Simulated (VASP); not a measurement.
A run of VASP 6.6.1 is set up as follows.

Contents of POSCAR:

```
In
1.0
   -1.5473757873      1.5473757873      2.3424218441
    1.5473757873     -1.5473757873      2.3424218441
    1.5473757873      1.5473757873     -2.3424218441
In
1
Direct
    0.0000000000      0.0000000000      0.0000000000
```

INCAR.step1

```
SYSTEM = In
ALGO     = Normal         ! electronic algorithm
EDIFF    = 1E-5           ! SCF threshold, eV
ENCUT    = 550            ! plane-wave cutoff, eV
GGA      = PE             ! functional
GGA_COMPAT= .FALSE.      
ISMEAR   = -1             ! smearing method
LASPH    = .TRUE.         ! aspherical terms in the spheres
LCHARG   = .FALSE.        ! write CHGCAR
LREAL    = .FALSE.        ! projectors in reciprocal space
LWAVE    = .TRUE.         ! write WAVECAR
NBANDS   = 12             ! bands
NELM     = 120            ! most SCF steps
PREC     = Accurate       ! precision mode
SIGMA    = 0.05           ! smearing width, eV
```

File INCAR.step2:

```
SYSTEM = In
ALGO     = Normal         ! electronic algorithm
EDIFF    = 1E-6           ! SCF threshold, eV
ENCUT    = 550            ! plane-wave cutoff, eV
GGA_COMPAT= .FALSE.      
ISIF     = 2              ! what is computed and relaxed
ISMEAR   = -1             ! smearing method
ISTART   = 1            
LASPH    = .TRUE.         ! aspherical terms in the spheres
LCHARG   = .FALSE.        ! write CHGCAR
LMIXTAU  = .TRUE.       
LREAL    = .FALSE.        ! projectors in reciprocal space
LWAVE    = .FALSE.        ! write WAVECAR
METAGGA  = R2SCAN         ! meta-GGA
NBANDS   = 12             ! bands
NELM     = 120            ! most SCF steps
PREC     = Accurate       ! precision mode
SIGMA    = 0.05           ! smearing width, eV
```

The input KPOINTS:

```
k-points
0
G
  24 24 24
  0 0 0
```

Potentials or basis: VASP PAW PBE potentials, release 64 (In_d).

Command:

```console
$ cat potpaw_PBE.64/In_d/POTCAR > POTCAR
$ cp INCAR.step1 INCAR
$ mpirun -np 1 vasp_std > vasp.out
$ cp INCAR.step2 INCAR
$ mpirun -np 1 vasp_std > vasp.out
```

**Question.** Predict the pressure.

**Answer.** 10.1 GPa.

**Question.** What does it give for the band gap on the k mesh?

**Answer.** Zero (an odd number of electrons rules out a gap without spin polarisation).

Caveat: the cell stands under pressure; the PAW data sets were made with another functional, which shifts forces and pressure a little; spin-orbit coupling is left out, which moves the levels of the heavy elements.

Timing: the r2SCAN single point behind this took 27 min of wall time on one MPI rank of virtual AMD Turin. The host was shared, so the time is rough.
